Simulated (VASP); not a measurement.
# NiO (Pm-3m) in VASP: notebook

Runs on NiO. Level: PBE. Tasks: single point.

All numbers are computed with VASP 6.6.1; they aren't measurements. Logs are shortened: lines on timing, memory, paths and dates and some standing lists are left out, and cuts for length are marked.

## (1) The cell of the first run

Symmetry: Pm-3m, No. 221, cubic system. Conventional cell: a = 2.554 Å, b = 2.554 Å, c = 2.554 Å, α = 90.00°, β = 90.00°, γ = 90.00°. Ni (site symmetry m-3m) has 8 O at 2.21 Å and 6 Ni at 2.55 Å within 2.9 Å. O (site symmetry m-3m) has 8 Ni at 2.21 Å and 6 O at 2.55 Å within 2.9 Å.

## (2) Single point, PBE, collinear spin, ferromagnetic start

Contents of INCAR:

```
SYSTEM = NiO
PREC     = Accurate       ! precision mode
ENCUT    = 1340           ! plane-wave cutoff, eV
EDIFF    = 1E-6           ! SCF threshold, eV
ISMEAR   = -1             ! smearing method
SIGMA    = 0.05           ! smearing width, eV
LREAL    = .FALSE.        ! projectors in reciprocal space
LASPH    = .TRUE.         ! aspherical terms in the spheres
NELM     = 200            ! most SCF steps
ALGO     = Normal         ! electronic algorithm
ISIF     = 2              ! what is computed and relaxed
LWAVE    = .FALSE.        ! write WAVECAR
LCHARG   = .FALSE.        ! write CHGCAR
ISPIN    = 2              ! spin polarisation
MAGMOM   = 1 0            ! initial moments
LORBIT   = 11             ! projections on sites
LMAXMIX  = 4              ! l up to which the mixer works
GGA      = PE             ! functional
NBANDS   = 23             ! bands
GGA_COMPAT= .FALSE.
```

Contents of KPOINTS:

```
Automatic mesh
0
G
  11 11 11
  0 0 0
```

Contents of POSCAR:

```
NiO
1.0
    2.5537379567      0.0000000000      0.0000000000
    0.0000000000      2.5537379567      0.0000000000
    0.0000000000      0.0000000000      2.5537379567
Ni O
1 1
Direct
    0.0000000000      0.0000000000      0.0000000000
    0.5000000000      0.5000000000      0.5000000000
```

Potentials or basis: VASP PAW PBE potentials, release 64 (Ni_sv_GW, O_h).

Run with:

```sh
> cat potpaw_PBE.64/Ni_sv_GW/POTCAR potpaw_PBE.64/O_h/POTCAR > POTCAR
> mpirun -np 1 vasp_std > vasp.out
```

OUTCAR:

```text
SYSTEM = NiO
   PREC = Accurate
   ENCUT = 1340
   EDIFF = 1E-6
   ISMEAR = -1
   LREAL = .FALSE.
   LASPH = .TRUE.
   NELM = 200
   ISIF = 2
   ISPIN = 2
   LORBIT = 11
   GGA = PE

 ion  position               nearest neighbor table
   1  0.000  0.000  0.000-
   2  0.500  0.500  0.500-

  LATTYP: Found a simple cubic cell.
 ALAT       =     2.5537379567

  Lattice vectors:

 A1 = (   2.5537379567,   0.0000000000,   0.0000000000)
 A2 = (   0.0000000000,   2.5537379567,   0.0000000000)
 A3 = (   0.0000000000,   0.0000000000,   2.5537379567)

Analysis of symmetry for initial positions (statically):
=====================================================================
 Subroutine PRICEL returns:
 Original cell was already a primitive cell.

 Routine SETGRP: Setting up the symmetry group for a
 simple cubic supercell.

 Subroutine GETGRP returns: Found 48 space group operations
 (whereof 48 operations were pure point group operations)
 out of a pool of 48 trial point group operations.

The static configuration has the point symmetry O_h .

Analysis of symmetry for dynamics (positions and initial velocities):
=====================================================================
 Subroutine PRICEL returns:
 Original cell was already a primitive cell.

 Routine SETGRP: Setting up the symmetry group for a
 simple cubic supercell.

 Subroutine GETGRP returns: Found 48 space group operations
 (whereof 48 operations were pure point group operations)
 out of a pool of 48 trial point group operations.

The dynamic configuration has the point symmetry O_h .

Analysis of structural, dynamic, and magnetic symmetry:
=====================================================================
 Subroutine PRICEL returns:
 Original cell was already a primitive cell.

 Routine SETGRP: Setting up the symmetry group for a
 simple cubic supercell.

 Subroutine GETGRP returns: Found 48 space group operations
 (whereof 48 operations were pure point group operations)
 out of a pool of 48 trial point group operations.
[... 113 lines left out ...]
   NUPDOWN=      -1.0000    fix difference up-down
   EMIN   =  10.00;   EMAX   =-10.00  energy-range for DOS
   EFERMI =   0.00;   METHOD = LEGACY
   ISMEAR =    -1;   SIGMA  =   0.05  broadening in eV -4-tet -1-fermi 0-gaus
   EFERMI_NEDOS =   21; number of points for ismear=-14 and -15
   IALGO  =     38    algorithm
   IMIX   =      4    mixing-type and parameters
     AMIX     =   0.40;   BMIX     =  1.00
     AMIX_MAG =   1.60;   BMIX_MAG =  1.00
  volume/ion in A,a.u.               =       8.33        56.19
  Fermi-wavevector in a.u.,A,eV,Ry     =   1.849136  3.494361 46.522467  3.419305
  Thomas-Fermi vector in A             =   2.899602
   LORBIT       =     11    0 simple, 1 ext, 2 COOP (PROOUT), +10 PAW based schemes
   GGA     = PE    functional components
   LHFCALC =     F    Hartree Fock is set to
   AEXX    =    0.0000 exact exchange contribution
   IVDW    =     0    specifies the selected vdW correction
   LEPSILON=     F    determine dielectric tensor
   LRPA    =     F    only Hartree local field effects (RPA)
 spin polarized calculation
  energy-cutoff  :     1340.00
  volume of cell :       16.65
 maximum number of plane-waves:      1869
   NGX = 15   NGY = 15   NGZ = 15

 number of electron      24.0000005 magnetization       1.7425953

 Free energy of the ion-electron system (eV)
  ---------------------------------------------------
  ext. energy  EPLUGINS =         0.00000000
  ---------------------------------------------------
  free energy    TOTEN  =       -11.38761947 eV

  energy without entropy =      -11.36303916  energy(sigma->0) =      -11.37532931

 E-fermi :   8.2787     XC(G=0): -13.7738

 val. band max:        8.2741071632   @ k =   0.4545   0.3636   0.2727
 cond. band min:       8.2798576753   @ k =   0.4545   0.0000   0.0000
 fundamental gap:      0.0057505122
 Fermi energy:         8.2786733599

 spin component 1

 k-point     1 :       0.0000    0.0000    0.0000
  band No.  band energies     occupation
      1     -95.9688      1.00000
      2     -56.3151      1.00000
      3     -56.3151      1.00000
      4     -56.3151      1.00000
      5     -12.4898      1.00000
      6       4.4148      1.00000
[... 613 lines left out ...]
     22      39.7102      0.00000
     23      43.9130      0.00000

 [... further k-points ...]

 spin component 2

 k-point     1 :       0.0000    0.0000    0.0000
  band No.  band energies     occupation
      1     -94.3599      1.00000
      2     -54.7477      1.00000
      3     -54.7477      1.00000
      4     -54.7477      1.00000
      5     -11.8587      1.00000
      6       5.4125      1.00000
[... 613 lines left out ...]
     22      39.8963      0.00000
     23      44.1202      0.00000

 [... further k-points ...]

------------------------ aborting loop because EDIFF is reached ----------------------------------------

  FORCE on cell =-STRESS in cart. coord.  units (eV):
  Direction    XX          YY          ZZ          XY          YZ          ZX
  --------------------------------------------------------------------------------------
  -------------------------------------------------------------------------------------
  Total        1.2913185      1.2913185      1.2913185     -0.0000000     -0.0000000     -0.0000000
  in kB      124.2267029    124.2267029    124.2267029     -0.0000000     -0.0000000     -0.0000000
  external PRESSURE =     124.2267029 kB  Pullay stress =       0.0000000 kB

 VOLUME and BASIS-vectors are now :
 -----------------------------------------------------------------------------
  energy-cutoff  :     1340.00
  volume of cell :       16.65
      direct lattice vectors                 reciprocal lattice vectors
     2.553737957  0.000000000  0.000000000     0.391582855  0.000000000  0.000000000
     0.000000000  2.553737957  0.000000000     0.000000000  0.391582855  0.000000000
     0.000000000  0.000000000  2.553737957     0.000000000  0.000000000  0.391582855

 POSITION                                       TOTAL-FORCE (eV/Angst)
 -----------------------------------------------------------------------------------
      0.00000      0.00000      0.00000         0.000000      0.000000      0.000000
      1.27687      1.27687      1.27687         0.000000      0.000000      0.000000
 -----------------------------------------------------------------------------------
    total drift:                                0.000000     -0.000000     -0.000000

  FREE ENERGIE OF THE ION-ELECTRON SYSTEM (eV)
  ---------------------------------------------------
  free  energy   TOTEN  =       -11.3876194661 eV

  energy  without entropy=      -11.3630391619  energy(sigma->0) =      -11.37532931

 total charge

# of ion       s       p       d       f       tot
--------------------------------------------------
    1        2.151   6.213   7.822   0.008  16.194
    2        1.079   2.241   0.000   0.000   3.321
--------------------------------------------------
tot          3.230   8.454   7.822   0.008  19.514

 magnetization (x)

# of ion       s       p       d       f       tot
--------------------------------------------------
    1       -0.004  -0.003   1.312   0.000   1.305
    2        0.009   0.316   0.000   0.000   0.325
--------------------------------------------------
tot          0.005   0.313   1.312   0.000   1.630
```

stdout:

```text
POSCAR found type information on POSCAR NiO
 POSCAR found :  2 types and       2 ions
 scaLAPACK will be used
 LDA part: xc-table for (Slater+PW92), standard interpolation
 POSCAR, INCAR and KPOINTS ok, starting setup
 FFT: planning ... GRIDC
 FFT: planning ... GRID_SOFT
 FFT: planning ... GRID
 WAVECAR not read
 entering main loop
```

Run time: 2.8 min. Hardware: 1 thread of Intel Xeon Platinum 8375C at 2.90GHz (Ice Lake), shared host; peak memory 0.31 GiB.

What came out:

* Free energy: -11.3876 eV
* Pressure: 12.4 GPa
* Net moment: 1.74 μB per cell
* Site moments: Ni +1.30; O +0.33 μB
* Valence electrons inside the program's atomic spheres: Ni 16.19; O 3.32

Caveat: the cell stands under pressure; a cell with one magnetic atom can't hold antiferromagnetic order, which such compounds often take; semilocal functionals often make such compounds metallic where correlation or magnetic order opens a gap, which also shifts bond lengths.

## (3) Single point, PBE, collinear spin, ferromagnetic start

This run uses another cell than the first one, of 7.70 Å³/atom.

Contents of INCAR:

```
SYSTEM = NiO
PREC = Accurate ; ENCUT = 800
EDIFF = 1E-6 ; ISMEAR = -1
SIGMA = 0.05 ; LREAL = .False.
LASPH = .True. ; NELM = 300
ALGO = All ; ISIF = 2
LWAVE = .False. ; LCHARG = .True.
ISPIN = 2 ; MAGMOM = 1 0
LORBIT = 11 ; LMAXMIX = 4
GGA = PE ; LVHAR = .True.
NBANDS = 19 ; GGA_COMPAT = .False.
ISEARCH = 1 ; KPAR = 4
```

Contents of KPOINTS:

```
Automatic mesh
0
Gamma
  11 11 11
  0 0 0
```

Contents of POSCAR:

```
NiO
1.0
    2.4878053743      0.0000000000      0.0000000000
    0.0000000000      2.4878053743      0.0000000000
    0.0000000000      0.0000000000      2.4878053743
Ni O
1 1
Direct
    0.0000000000      0.0000000000      0.0000000000
    0.5000000000      0.5000000000      0.5000000000
```

Potentials or basis: VASP PAW PBE potentials, release 64 (Ni, O).

Run with:

```sh
> cat potpaw_PBE.64/Ni/POTCAR potpaw_PBE.64/O/POTCAR > POTCAR
> mpirun -np 4 vasp_std > vasp.out
```

Run time: 99 s. Hardware: 4 MPI ranks of Intel Xeon Platinum 8259CL at 2.50GHz (Skylake/Cascade Lake), shared host; peak memory 0.22 GiB.

The run converged. Its results:

* Free energy: -10.2935 eV
* Pressure: 30.5 GPa
* Band gap on the k mesh: zero (filled and empty bands overlap)
* Net moment: 0.00 μB per cell
* Valence electrons inside the program's atomic spheres: Ni 9.22; O 4.93

Levels at points of the mesh, in eV from the Fermi level:
Spin up:
```
           k point  band 5  band 6  band 7  band 8  band 9  band 10  band 11  band 12
(0.00, 0.00, 0.00)   -3.07   -3.07   -0.88   -0.88   -0.88     2.02    16.83    16.83
```
Spin down:
| k point | band 6 | band 7 | band 8 | band 9 | band 10 | band 11 |
| --- | --- | --- | --- | --- | --- | --- |
| (0.00, 0.00, 0.00) | -3.07 | -0.88 | -0.88 | -0.88 | 2.02 | 16.86 |

Caveat: the cell stands under pressure; the moments typed at the start vanished in this run; semilocal functionals often make such compounds metallic where correlation or magnetic order opens a gap, which also shifts bond lengths.

(Continued in part 2 of 2.)

The gap in the log of VASP goes by the Fermi energy; the results here count the filled bands.